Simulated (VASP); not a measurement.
A run of VASP 6.6.1 is set up as follows.

INCAR

```
SYSTEM = Al5GaAs6
  PREC = Accurate
  ENCUT = 520
  EDIFF = 1E-6
  ISMEAR = 0
  SIGMA = 0.1
  LREAL = .False.
  LASPH = .True.
  NELM = 100
  ALGO = Normal
  ISIF = 2
  LWAVE = .False.
  LCHARG = .False.
  GGA = PE
  NBANDS = 41
```

The input KPOINTS:

```
regular mesh
0
Gamma
  2 3 3
  0 0 0
```

Contents of POSCAR:

```
Al5GaAs6
1.0
    0.0000000000      0.0000000000      6.6481502000
    7.0028213824      0.0000000000      0.0000000000
   -3.5014106912      6.0646212153      0.0000000000
Al Ga As
5 1 6
Direct
    0.9994090000      0.3336300000      0.3336300000
    0.9994090000      0.0000000000      0.6663700000
    0.9994090000      0.6663700000      0.0000000000
    0.4999460000      0.6666666667      0.3333333333
    0.4999460000      0.3333333333      0.6666666667
    0.5005660000      0.0000000000      0.0000000000
    0.3737780000      0.3341380000      0.3341380000
    0.3737780000      1.0000000000      0.6658620000
    0.3737780000      0.6658620000      0.0000000000
    0.8739990000      0.6666666667      0.3333333333
    0.8739990000      0.3333333333      0.6666666667
    0.8759830000      0.0000000000      0.0000000000
```

Potentials or basis: VASP PAW PBE potentials, release 64 (Al, Ga_d, As).

The run is started by

```sh
$ cat potpaw_PBE.64/Al/POTCAR potpaw_PBE.64/Ga_d/POTCAR potpaw_PBE.64/As/POTCAR > POTCAR
$ mpirun -np 1 vasp_std > vasp.out
```

Task: What does it give for the largest force?

Result: 0.008 eV/Å.

Task: Predict the band gap on the k mesh.

Result: 1.35 eV.

Task: Predict the pressure.

Result: 0.1 GPa.

Forces in eV/Å, atoms in the order of the input:
```
Al  -0.002 -0.004 -0.003
Al  -0.002  0.004 -0.003
Al   0.005  0.000 -0.003
Al   0.000  0.000  0.008
Al   0.000  0.000  0.008
Ga   0.000  0.000 -0.001
As  -0.004 -0.006  0.000
As  -0.004  0.006  0.000
As   0.007  0.000  0.000
As   0.000  0.000 -0.006
As   0.000  0.000 -0.006
As   0.000  0.000  0.006
```

Caveat: the k points lie up to 0.47 Å⁻¹ apart. A k mesh can miss the band edges.

The PBE single point behind this (12 atoms in its input) needed 93 s (wall time) on one MPI rank of virtual AMD Turin. The host was shared with other jobs.
